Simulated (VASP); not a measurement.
# Ca (Im-3m) in VASP: notebook, part 2 of 2

VASP 6.6.1. The steps go on from the part before.

## Step 7: Single point, PBE

This run uses another cell than the first one, of 40.47 Å³/atom.

The input, INCAR:

```
SYSTEM = Ca
  ALGO = Normal
  EDIFF = 1E-7
  ENCUT = 520
  GGA = PE
  ISIF = 2
  ISMEAR = -1
  LASPH = .True.
  LCHARG = .False.
  LREAL = .False.
  LWAVE = .False.
  NBANDS = 11
  NELM = 100
  PREC = Accurate
  SIGMA = 0.06122561905347299
```

The input, KPOINTS:

```
k-points
0
Gamma
  18 18 18
  0 0 0
```

The input, POSCAR:

```
Ca
1.0
   -2.1628335583      2.1628335583      2.1628335583
    2.1628335583     -2.1628335583      2.1628335583
    2.1628335583      2.1628335583     -2.1628335583
Ca
1
Direct
    0.0000000000      0.0000000000      0.0000000000
```

Potentials or basis: VASP PAW PBE potentials, release 64 (Ca_sv).

On the command line:

```sh
$ cat potpaw_PBE.64/Ca_sv/POTCAR > POTCAR
$ mpirun -np 1 vasp_std > vasp.out
```

OUTCAR:

```text
SYSTEM = Ca
   EDIFF = 1E-7
   ENCUT = 520
   GGA = PE
   ISIF = 2
   ISMEAR = -1
   LASPH = .True.
   LREAL = .False.
   NELM = 100
   PREC = Accurate

 ion  position               nearest neighbor table
   1  0.000  0.000  0.000-

  LATTYP: Found a body centered cubic cell.
 ALAT       =     4.3256671166

  Lattice vectors:

 A1 = (  -2.1628335583,   2.1628335583,   2.1628335583)
 A2 = (   2.1628335583,  -2.1628335583,   2.1628335583)
 A3 = (   2.1628335583,   2.1628335583,  -2.1628335583)

Analysis of symmetry for initial positions (statically):
=====================================================================
 Subroutine PRICEL returns:
 Original cell was already a primitive cell.

 Routine SETGRP: Setting up the symmetry group for a
 body centered cubic supercell.

 Subroutine GETGRP returns: Found 48 space group operations
 (whereof 48 operations were pure point group operations)
 out of a pool of 48 trial point group operations.

The static configuration has the point symmetry O_h .

Analysis of symmetry for dynamics (positions and initial velocities):
=====================================================================
 Subroutine PRICEL returns:
 Original cell was already a primitive cell.

 Routine SETGRP: Setting up the symmetry group for a
 body centered cubic supercell.

 Subroutine GETGRP returns: Found 48 space group operations
 (whereof 48 operations were pure point group operations)
 out of a pool of 48 trial point group operations.

The dynamic configuration has the point symmetry O_h .

 Subroutine INISYM returns: Found 48 space group operations
 (whereof 48 operations are pure point group operations),
 and found     1 'primitive' translations

----------------------------------------------------------------------------------------

                                     Primitive cell

  volume of cell :      40.4696

  direct lattice vectors                    reciprocal lattice vectors
    -2.162833558  2.162833558  2.162833558     0.000000000  0.231178214  0.231178214
     2.162833558 -2.162833558  2.162833558     0.231178214  0.000000000  0.231178214
     2.162833558  2.162833558 -2.162833558     0.231178214  0.231178214  0.000000000

  length of vectors
     3.746137611  3.746137611  3.746137611     0.326935366  0.326935366  0.326935366

  position of ions in fractional coordinates (direct lattice)
     0.000000000  0.000000000  0.000000000

  ion indices of the primitive-cell ions
   primitive index   ion index
                 1           1

----------------------------------------------------------------------------------------

 KPOINTS: k-points

Automatic generation of k-mesh.
 Grid dimensions read from file:
 generate k-points for:   18   18   18

 Generating k-lattice:

  Cartesian coordinates                     Fractional coordinates (reciprocal lattice)
     0.000000000  0.012843234  0.012843234     0.055555556  0.000000000  0.000000000
     0.012843234  0.000000000  0.012843234     0.000000000  0.055555556  0.000000000
     0.012843234  0.012843234  0.000000000     0.000000000  0.000000000  0.055555556

  Length of vectors
     0.018163076  0.018163076  0.018163076

  Shift w.r.t. Gamma in fractional coordinates (k-lattice)
     0.000000000  0.000000000  0.000000000

 Subroutine IBZKPT returns following result:
 ===========================================

 Found    195 irreducible k-points:

 Following reciprocal coordinates:
            Coordinates               Weight
  0.000000  0.000000  0.000000      1.000000
  0.055556  0.000000  0.000000     12.000000
  0.111111  0.000000  0.000000     12.000000
  0.166667  0.000000  0.000000     12.000000
  0.222222  0.000000  0.000000     12.000000
  0.277778  0.000000  0.000000     12.000000
[... 16 lines left out ...]
  0.333333  0.111111  0.000000     48.000000
  0.388889  0.111111 -0.000000     48.000000
 [... further k-points ...]
   k-points           NKPTS =    195   k-points in BZ     NKDIM =    195   number of bands    NBANDS=     11
   number of dos      NEDOS =    301   number of ions     NIONS =      1
   total plane-waves  NPLWV =  21952
   dimension x,y,z NGX =    28 NGY =   28 NGZ =   28
   dimension x,y,z NGXF=    56 NGYF=   56 NGZF=   56
   ions per type =               1
   NGX,Y,Z   is equivalent  to a cutoff of  12.43, 12.43, 12.43 a.u.
   NGXF,Y,Z  is equivalent  to a cutoff of  24.85, 24.85, 24.85 a.u.
 SYSTEM =  Ca
   PREC   = accura    normal or accurate (medium, high low for compatibility)
   ISTART =      0    job   : 0-new  1-cont  2-samecut
   ICHARG =      2    charge: 1-file 2-atom 10-const
   ISPIN  =      1    spin polarized calculation?
   LNONCOLLINEAR =      F non collinear calculations
   LSORBIT =      F    spin-orbit coupling
   LASPH  =      T    aspherical Exc in radial PAW
   ENCUT  =  520.0 eV  38.22 Ry    6.18 a.u.   6.97  6.97  6.97*2*pi/ulx,y,z
   NELM   =    100;   NELMIN=  2; NELMDL= -5     # of ELM steps
   EDIFF  = 0.1E-06   stopping-criterion for ELM
   LREAL  =      F    real-space projection
   EDIFFG = 0.1E-05   stopping-criterion for IOM
   NSW    =      0    number of steps for IOM
   IBRION =     -1    ionic relax: 0-MD 1-quasi-New 2-CG
   NFREE  =      0    steps in history (QN), initial steepest desc. (CG)
   ISIF   =      2    stress and relaxation
   ISYM   =      2    0-nonsym 1-usesym 2-fastsym
   POTIM  = 0.5000    time-step for ionic-motion
   TEBEG  =    0.0;   TEEND  =   0.0 temperature during run
   PSTRESS=    0.0 pullay stress
   NELECT =      10.0000    total number of electrons
   NUPDOWN=      -1.0000    fix difference up-down
   EMIN   =  10.00;   EMAX   =-10.00  energy-range for DOS
   EFERMI =   0.00;   METHOD = LEGACY
   ISMEAR =    -1;   SIGMA  =   0.06  broadening in eV -4-tet -1-fermi 0-gaus
   EFERMI_NEDOS =   21; number of points for ismear=-14 and -15
   IALGO  =     38    algorithm
   IMIX   =      4    mixing-type and parameters
     AMIX     =   0.40;   BMIX     =  1.00
     AMIX_MAG =   1.60;   BMIX_MAG =  1.00
  volume/ion in A,a.u.               =      40.47       273.10
  Fermi-wavevector in a.u.,A,eV,Ry     =   1.027303  1.941320 14.358918  1.055351
  Thomas-Fermi vector in A             =   2.161240
   LORBIT       =      0    0 simple, 1 ext, 2 COOP (PROOUT), +10 PAW based schemes
   GGA     = PE    functional components
   LHFCALC =     F    Hartree Fock is set to
   AEXX    =    0.0000 exact exchange contribution
   IVDW    =     0    specifies the selected vdW correction
   LEPSILON=     F    determine dielectric tensor
   LRPA    =     F    only Hartree local field effects (RPA)
 non-spin polarized calculation
  energy-cutoff  :      520.00
  volume of cell :       40.47
 maximum number of plane-waves:      1112
   NGX = 13   NGY = 13   NGZ = 13

 number of electron      10.0000002 magnetization

 Free energy of the ion-electron system (eV)
  ---------------------------------------------------
  ext. energy  EPLUGINS =         0.00000000
  ---------------------------------------------------
  free energy    TOTEN  =        -1.91863876 eV

  energy without entropy =       -1.89869949  energy(sigma->0) =       -1.90866913

 E-fermi :   2.1859     XC(G=0):  -7.8641

 val. band max:        2.1856945662   @ k =  -0.4444  -0.4444   0.1667
 cond. band min:       2.1877855449   @ k =   0.5000   0.5000   0.0556
 fundamental gap:      0.0020909787
 Fermi energy:         2.1859069992

 k-point     1 :       0.0000    0.0000    0.0000
  band No.  band energies     occupation
      1     -39.7760      2.00000
      2     -20.6860      2.00000
      3     -20.6860      2.00000
      4     -20.6860      2.00000
      5      -1.9661      2.00000
      6       4.5377      0.00000
      7       4.5377      0.00000
      8       4.5377      0.00000
      9       5.6372      0.00000
     10       5.6372      0.00000
     11      12.5922      0.00000
[... 309 lines left out ...]
 k-point    24 :       0.3889    0.1111   -0.0000
  band No.  band energies     occupation
      1     -39.7579      2.00000
      2     -20.8390      2.00000
      3     -20.7442      2.00000
      4     -20.6932      2.00000
      5       1.1287      2.00000
      6       2.4273      0.03806
      7       3.4865      0.00000
      8       5.4994      0.00000
      9       5.9276      0.00000
     10       6.7120      0.00000
     11       7.8230      0.00000

 [... further k-points ...]

------------------------ aborting loop because EDIFF is reached ----------------------------------------

  FORCE on cell =-STRESS in cart. coord.  units (eV):
  Direction    XX          YY          ZZ          XY          YZ          ZX
  --------------------------------------------------------------------------------------
  -------------------------------------------------------------------------------------
  Total        0.1823562      0.1823562      0.1823562      0.0000000     -0.0000000      0.0000000
  in kB        7.2194121      7.2194121      7.2194121      0.0000000     -0.0000000      0.0000000
  external PRESSURE =       7.2194121 kB  Pullay stress =       0.0000000 kB

 VOLUME and BASIS-vectors are now :
 -----------------------------------------------------------------------------
  energy-cutoff  :      520.00
  volume of cell :       40.47
      direct lattice vectors                 reciprocal lattice vectors
    -2.162833558  2.162833558  2.162833558     0.000000000  0.231178214  0.231178214
     2.162833558 -2.162833558  2.162833558     0.231178214  0.000000000  0.231178214
     2.162833558  2.162833558 -2.162833558     0.231178214  0.231178214  0.000000000

 POSITION                                       TOTAL-FORCE (eV/Angst)
 -----------------------------------------------------------------------------------
      0.00000      0.00000      0.00000         0.000000      0.000000      0.000000
 -----------------------------------------------------------------------------------
    total drift:                               -0.000000     -0.000000     -0.000000

  FREE ENERGIE OF THE ION-ELECTRON SYSTEM (eV)
  ---------------------------------------------------
  free  energy   TOTEN  =        -1.9186387616 eV

  energy  without entropy=       -1.8986994936  energy(sigma->0) =       -1.90866913
```

It took 28 s on 1 thread of Intel Xeon 6975P-C (Granite Rapids), shared host; peak memory 0.22 GiB.

Results:

```yaml
Free_energy: -1.9186 eV
Pressure: 0.7 GPa
Band_gap_on_the_k_mesh: zero (bands 5 and 6 overlap by 0.29 eV)
```

## Step 8: Overview

```csv
cell,k mesh,gap on the mesh (eV),pressure (GPa)
"a = 3.847 Å, angles 109.5°, 1 atom",12 × 12 × 12,none,-0.6
"a = 3.872 Å, angles 109.5°, 1 atom",12 × 12 × 12,none,-0.9
"a = 3.720 Å, angles 109.5°, 1 atom",18 × 18 × 18,none,1.1
"a = 3.746 Å, angles 109.5°, 1 atom",18 × 18 × 18,none,0.7
```

Alike in all rows: task single point; level PBE; potentials or basis VASP PAW PBE potentials, release 64 (Ca_sv); no spin polarisation; cutoff (eV) 520; smearing fermi-dirac 0.0612256 eV.

Absolute energies hang on the potentials; compare differences alone.
